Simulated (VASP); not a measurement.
# InSe (R3m) in VASP: electric field gradients with PBEsol

Aim: the electric field gradients of InSe with PBEsol.

Everything below comes from runs of VASP 6.6.1. Logs are shortened: lines on timing, memory, paths and dates and some standing lists are left out, and cuts for length are marked.

## 1. The cell of the first run

The structure is trigonal, space group R3m (No. 160). The conventional cell has a = 3.960 Å, b = 3.960 Å, c = 24.950 Å, α = 90.00°, β = 90.00°, γ = 120.00°. Within 3.5 Å of In (site symmetry 3m) lie 3 Se at 2.62 Å and 1 In at 2.80 Å. Within 3.5 Å of In (site symmetry 3m) lie 3 Se at 2.62 Å and 1 In at 2.80 Å. Se (site symmetry 3m) has 3 In at 2.62 Å within 3.5 Å. Within 3.5 Å of Se (site symmetry 3m) lie 3 In at 2.62 Å.

## 2. Electric field gradients, PBEsol (equal xx and yy strain of -1 %)

File INCAR:

```
ALGO = Normal
EDIFF = 1E-8
ENCUT = 400
GGA = PS
GGA_COMPAT = F
ISIF = 2
ISMEAR = -1
LASPH = T
LCHARG = F
LEFG = T
LREAL = F
LWAVE = F
NBANDS = 27
NELM = 120
PREC = Accurate
SIGMA = 0.01
```

File KPOINTS:

```
k-points
0
Gamma
  7 7 7
```

File POSCAR:

```
InSe
1.0
    1.9799996538      1.1431533331      8.3166700000
   -1.9799996538      1.1431533331      8.3166700000
    0.0000000000     -2.2863066663      8.3166700000
In Se
2 2
Direct
    0.0000000000      0.0000000000      0.0000000000
    0.1122000000      0.1122000000      0.1122000000
    0.6155000000      0.6155000000      0.6155000000
    0.8300000000      0.8300000000      0.8300000000
```

Potentials or basis: VASP PAW PBE potentials, release 64 (In_d, Se).

Started as:

```sh
$ cat potpaw_PBE.64/In_d/POTCAR potpaw_PBE.64/Se/POTCAR > POTCAR
$ mpirun -np 1 vasp_std > vasp.out
```

OUTCAR:

```text
EDIFF = 1E-8
   ENCUT = 400
   GGA = PS
   ISIF = 2
   ISMEAR = -1
   LASPH = T
   LREAL = F
   NELM = 120
   PREC = Accurate

 ion  position               nearest neighbor table
   1  0.000  0.000  0.000-   3 2.62   3 2.62   3 2.62   2 2.80
   2  0.112  0.112  0.112-   4 2.62   4 2.62   4 2.62   1 2.80
   3  0.615  0.615  0.615-   1 2.62   1 2.62   1 2.62
   4  0.830  0.830  0.830-   2 2.62   2 2.62   2 2.62

  LATTYP: Found a trigonal (rhomboedric) cell.
 ALAT       =     8.6252071315
 COS(alpha) =     0.8946047210

  Lattice vectors:

 A1 = (   1.9799996538,   1.1431533331,   8.3166700000)
 A2 = (  -1.9799996538,   1.1431533331,   8.3166700000)
 A3 = (   0.0000000000,  -2.2863066663,   8.3166700000)

Analysis of symmetry for initial positions (statically):
=====================================================================
 Subroutine PRICEL returns:
 Original cell was already a primitive cell.

 Routine SETGRP: Setting up the symmetry group for a
 trigonal (rhombohedral) supercell.

 Subroutine GETGRP returns: Found  6 space group operations
 (whereof  6 operations were pure point group operations)
 out of a pool of 12 trial point group operations.

The static configuration has the point symmetry C_3v.

Analysis of symmetry for dynamics (positions and initial velocities):
=====================================================================
 Subroutine PRICEL returns:
 Original cell was already a primitive cell.

 Routine SETGRP: Setting up the symmetry group for a
 trigonal (rhombohedral) supercell.

 Subroutine GETGRP returns: Found  6 space group operations
 (whereof  6 operations were pure point group operations)
 out of a pool of 12 trial point group operations.

The dynamic configuration has the point symmetry C_3v.

 Subroutine INISYM returns: Found  6 space group operations
 (whereof  6 operations are pure point group operations),
 and found     1 'primitive' translations

----------------------------------------------------------------------------------------

                                     Primitive cell

  volume of cell :     112.9459

  direct lattice vectors                    reciprocal lattice vectors
     1.979999654  1.143153333  8.316670000     0.252525297  0.145795548  0.040080144
    -1.979999654  1.143153333  8.316670000    -0.252525297  0.145795548  0.040080144
     0.000000000 -2.286306666  8.316670000     0.000000000 -0.291591096  0.040080144

  length of vectors
     8.625207131  8.625207131  8.625207131     0.294332780  0.294332780  0.294332780

  position of ions in fractional coordinates (direct lattice)
     0.000000000  0.000000000  0.000000000
     0.112200000  0.112200000  0.112200000
     0.615500000  0.615500000  0.615500000
     0.830000000  0.830000000  0.830000000

  ion indices of the primitive-cell ions
   primitive index   ion index
                 1           1
                 2           2
                 3           3
                 4           4

----------------------------------------------------------------------------------------

 KPOINTS: k-points

Automatic generation of k-mesh.
 Grid dimensions read from file:
 generate k-points for:    7    7    7

 Generating k-lattice:

  Cartesian coordinates                     Fractional coordinates (reciprocal lattice)
     0.036075042  0.020827935  0.005725735     0.142857143  0.000000000  0.000000000
    -0.036075042  0.020827935  0.005725735     0.000000000  0.142857143  0.000000000
     0.000000000 -0.041655871  0.005725735    -0.000000000 -0.000000000  0.142857143

  Length of vectors
     0.042047540  0.042047540  0.042047540

  Shift w.r.t. Gamma in fractional coordinates (k-lattice)
     0.000000000  0.000000000  0.000000000

 Subroutine IBZKPT returns following result:
 ===========================================

 Found     44 irreducible k-points:

 Following reciprocal coordinates:
            Coordinates               Weight
  0.000000  0.000000  0.000000      1.000000
  0.142857 -0.000000 -0.000000      6.000000
  0.285714  0.000000 -0.000000      6.000000
  0.428571 -0.000000  0.000000      6.000000
  0.142857  0.142857 -0.000000      6.000000
  0.285714  0.142857 -0.000000     12.000000
[... 16 lines left out ...]
  0.285714  0.285714  0.142857      6.000000
  0.428571  0.285714  0.142857     12.000000
 [... further k-points ...]
   k-points           NKPTS =     44   k-points in BZ     NKDIM =     44   number of bands    NBANDS=     27
   number of dos      NEDOS =    301   number of ions     NIONS =      4
   total plane-waves  NPLWV = 175616
   dimension x,y,z NGX =    56 NGY =   56 NGZ =   56
   dimension x,y,z NGXF=   112 NGYF=  112 NGZF=  112
   ions per type =               2   2
   NGX,Y,Z   is equivalent  to a cutoff of  10.79, 10.79, 10.79 a.u.
   NGXF,Y,Z  is equivalent  to a cutoff of  21.59, 21.59, 21.59 a.u.
 SYSTEM =  unknown system
   PREC   = accura    normal or accurate (medium, high low for compatibility)
   ISTART =      0    job   : 0-new  1-cont  2-samecut
   ICHARG =      2    charge: 1-file 2-atom 10-const
   ISPIN  =      1    spin polarized calculation?
   LNONCOLLINEAR =      F non collinear calculations
   LSORBIT =      F    spin-orbit coupling
   LASPH  =      T    aspherical Exc in radial PAW
   ENCUT  =  400.0 eV  29.40 Ry    5.42 a.u.  14.07 14.07 14.07*2*pi/ulx,y,z
   NELM   =    120;   NELMIN=  2; NELMDL= -5     # of ELM steps
   EDIFF  = 0.1E-07   stopping-criterion for ELM
   LREAL  =      F    real-space projection
   EDIFFG = 0.1E-06   stopping-criterion for IOM
   NSW    =      0    number of steps for IOM
   IBRION =     -1    ionic relax: 0-MD 1-quasi-New 2-CG
   NFREE  =      0    steps in history (QN), initial steepest desc. (CG)
   ISIF   =      2    stress and relaxation
   ISYM   =      2    0-nonsym 1-usesym 2-fastsym
   POTIM  = 0.5000    time-step for ionic-motion
   TEBEG  =    0.0;   TEEND  =   0.0 temperature during run
   PSTRESS=    0.0 pullay stress
   NELECT =      38.0000    total number of electrons
   NUPDOWN=      -1.0000    fix difference up-down
   EMIN   =  10.00;   EMAX   =-10.00  energy-range for DOS
   EFERMI =   0.00;   METHOD = LEGACY
   ISMEAR =    -1;   SIGMA  =   0.01  broadening in eV -4-tet -1-fermi 0-gaus
   EFERMI_NEDOS =   21; number of points for ismear=-14 and -15
   IALGO  =     38    algorithm
   IMIX   =      4    mixing-type and parameters
     AMIX     =   0.40;   BMIX     =  1.00
     AMIX_MAG =   1.60;   BMIX_MAG =  1.00
  volume/ion in A,a.u.               =      28.24       190.55
  Fermi-wavevector in a.u.,A,eV,Ry     =   1.138621  2.151682 17.639384  1.296458
  Thomas-Fermi vector in A             =   2.275325
   LORBIT       =      0    0 simple, 1 ext, 2 COOP (PROOUT), +10 PAW based schemes
   GGA     = PS    functional components
   LHFCALC =     F    Hartree Fock is set to
   AEXX    =    0.0000 exact exchange contribution
   IVDW    =     0    specifies the selected vdW correction
   LEPSILON=     F    determine dielectric tensor
   LRPA    =     F    only Hartree local field effects (RPA)
 non-spin polarized calculation
  energy-cutoff  :      400.00
  volume of cell :      112.95
 maximum number of plane-waves:      2091
   NGX = 29   NGY = 29   NGZ = 29

 number of electron      38.0000001 magnetization

 Free energy of the ion-electron system (eV)
  ---------------------------------------------------
  ext. energy  EPLUGINS =         0.00000000
  ---------------------------------------------------
  free energy    TOTEN  =       -15.57374313 eV

  energy without entropy =      -15.57374313  energy(sigma->0) =      -15.57374313

 E-fermi :   4.3657     XC(G=0):  -9.2709

 val. band max:        4.1625573003   @ k =  -0.4286   0.4286   0.4286
 cond. band min:       4.9031484907   @ k =   0.4286   0.4286   0.4286
 fundamental gap:      0.7405911904
 Fermi energy:         4.3656765245

 k-point     1 :       0.0000    0.0000    0.0000
  band No.  band energies     occupation
      1     -10.4553      2.00000
      2     -10.2718      2.00000
      3     -10.2718      2.00000
      4     -10.1935      2.00000
      5     -10.1935      2.00000
      6     -10.1688      2.00000
[... 19 lines left out ...]
     26       9.8034      0.00000
     27      11.9475      0.00000

 k-point     2 :       0.1429   -0.0000   -0.0000
  band No.  band energies     occupation
      1     -10.4704      2.00000
      2     -10.3526      2.00000
      3     -10.2961      2.00000
      4     -10.2670      2.00000
      5     -10.1775      2.00000
      6     -10.1749      2.00000
[... 19 lines left out ...]
     26      10.2620      0.00000
     27      11.3010      0.00000

 k-point     3 :       0.2857    0.0000   -0.0000
  band No.  band energies     occupation
      1     -10.5681      2.00000
      2     -10.4476      2.00000
      3     -10.3871      2.00000
      4     -10.2627      2.00000
      5     -10.1889      2.00000
      6     -10.1418      2.00000
[... 19 lines left out ...]
     26      10.8884      0.00000
     27      11.3181      0.00000

 k-point     4 :       0.4286   -0.0000    0.0000
  band No.  band energies     occupation
      1     -10.6467      2.00000
      2     -10.5376      2.00000
      3     -10.3811      2.00000
      4     -10.2636      2.00000
      5     -10.1997      2.00000
      6     -10.1143      2.00000
[... 19 lines left out ...]
     26      10.7380      0.00000
     27      11.2564      0.00000
[... 516 lines left out ...]
      4     -10.2629      2.00000
      5     -10.1889      2.00000
      6     -10.1418      2.00000
[... 19 lines left out ...]
     26      10.8612      0.00000
     27      11.2205      0.00000

 k-point    23 :       0.2857    0.2857    0.1429
  band No.  band energies     occupation
      1     -10.4680      2.00000
      2     -10.3486      2.00000
      3     -10.3036      2.00000
      4     -10.2673      2.00000
      5     -10.1773      2.00000
      6     -10.1749      2.00000
[... 19 lines left out ...]
     26      10.2379      0.00000
     27      11.5563      0.00000

 k-point    24 :       0.4286    0.2857    0.1429
  band No.  band energies     occupation
      1     -10.5266      2.00000
      2     -10.4227      2.00000
      3     -10.3827      2.00000
      4     -10.2666      2.00000
      5     -10.1808      2.00000
      6     -10.1552      2.00000
[... 19 lines left out ...]
     26      10.8415      0.00000
     27      11.4025      0.00000

 [... further k-points ...]

------------------------ aborting loop because EDIFF is reached ----------------------------------------

  FORCE on cell =-STRESS in cart. coord.  units (eV):
  Direction    XX          YY          ZZ          XY          YZ          ZX
  --------------------------------------------------------------------------------------
  -------------------------------------------------------------------------------------
  Total        1.3253537      1.3253537      0.3725462      0.0000000     -0.0000000      0.0000000
  in kB       18.8006153     18.8006153      5.2847008      0.0000000     -0.0000000      0.0000000
  external PRESSURE =      14.2953105 kB  Pullay stress =       0.0000000 kB

 VOLUME and BASIS-vectors are now :
 -----------------------------------------------------------------------------
  energy-cutoff  :      400.00
  volume of cell :      112.95
      direct lattice vectors                 reciprocal lattice vectors
     1.979999654  1.143153333  8.316670000     0.252525297  0.145795548  0.040080144
    -1.979999654  1.143153333  8.316670000    -0.252525297  0.145795548  0.040080144
     0.000000000 -2.286306666  8.316670000     0.000000000 -0.291591096  0.040080144

 POSITION                                       TOTAL-FORCE (eV/Angst)
 -----------------------------------------------------------------------------------
      0.00000      0.00000      0.00000         0.000000     -0.000000      0.341345
      0.00000     -0.00000      2.79939         0.000000      0.000000     -0.338721
      0.00000     -0.00000     15.35673         0.000000      0.000000     -0.179454
      0.00000     -0.00000     20.70851         0.000000     -0.000000      0.176829
 -----------------------------------------------------------------------------------
    total drift:                               -0.000000     -0.000000      0.000514

  FREE ENERGIE OF THE ION-ELECTRON SYSTEM (eV)
  ---------------------------------------------------
  free  energy   TOTEN  =       -15.5737431349 eV

  energy  without entropy=      -15.5737431349  energy(sigma->0) =      -15.57374313

 Electric field gradients (V/A^2)
---------------------------------------------------------------------
 ion       V_xx      V_yy      V_zz      V_xy      V_xz      V_yz
---------------------------------------------------------------------
   1      51.128    51.128  -102.255     0.000    -0.000     0.000
   2      51.196    51.196  -102.391     0.000     0.000     0.000
   3      26.084    26.084   -52.169     0.000     0.000     0.000
   4      28.048    28.048   -56.097    -0.000    -0.000     0.000
---------------------------------------------------------------------

 Electric field gradients after diagonalization (V/A^2)
 (convention: |V_zz| > |V_xx| > |V_yy|)
----------------------------------------------------------------------
 ion       V_xx      V_yy      V_zz     asymmetry (V_yy - V_xx)/ V_zz
----------------------------------------------------------------------
   1      51.128    51.128  -102.255       0.000
   2      51.196    51.196  -102.391       0.000
   3      26.084    26.084   -52.169       0.000
   4      28.048    28.048   -56.097       0.000
----------------------------------------------------------------------

           NMR quadrupolar parameters

 Cq : quadrupolar parameter    Cq=e*Q*V_zz/h
 eta: asymmetry parameters     (V_yy - V_xx)/ V_zz
 Q  : nuclear electric quadrupole moment in mb (millibarn)
----------------------------------------------------------------------
 ion       Cq(MHz)       eta       Q (mb)
----------------------------------------------------------------------
   1      -0.247       0.000       1.000
   2      -0.248       0.000       1.000
   3      -0.126       0.000       1.000
   4      -0.136       0.000       1.000
----------------------------------------------------------------------
```

It took 5.3 min on 1 thread of Intel Xeon 8481C, shared host; peak memory 0.46 GiB.

What came out:

- Free energy: -15.5737 eV
- Pressure: 1.4 GPa
- Largest force: 0.341 eV/Å
- Band gap on the k mesh: 0.74 eV (least direct gap 0.77 eV)
- Largest electric field gradient by atom: In -102.3, -102.4; Se -52.2, -56.1 V/Å²

Forces on the atoms (eV/Å):
```
In   0.000  0.000  0.341
In   0.000  0.000 -0.339
Se   0.000  0.000 -0.179
Se   0.000  0.000  0.177
```

Levels at points of the mesh, in eV from the valence-band top:
```csv
k point,band 17,band 18,band 19,band 20,band 21,band 22
"(0.00, 0.00, 0.00)",-1.17,-1.03,-1.03,1.95,2.24,4.58
```

Electric field gradients, principal values (V/Å²):
| atom | least | middle | greatest (by size) |
| --- | --- | --- | --- |
| 1 In | 51.128 | 51.128 | -102.255 |
| 2 In | 51.196 | 51.196 | -102.391 |
| 3 Se | 26.084 | 26.084 | -52.169 |
| 4 Se | 28.048 | 28.048 | -56.097 |

Caveat: the cell differs from its parent crystal (equal xx and yy strain of -1 %); without QUAD_EFG the Cq values of the log hold for a quadrupole moment of 1 mb, not for the nuclei; the PAW data sets were made with another functional, which shifts forces and pressure a little; spin-orbit coupling is left out, which moves the levels of the heavy elements. A k mesh can miss the band edges.
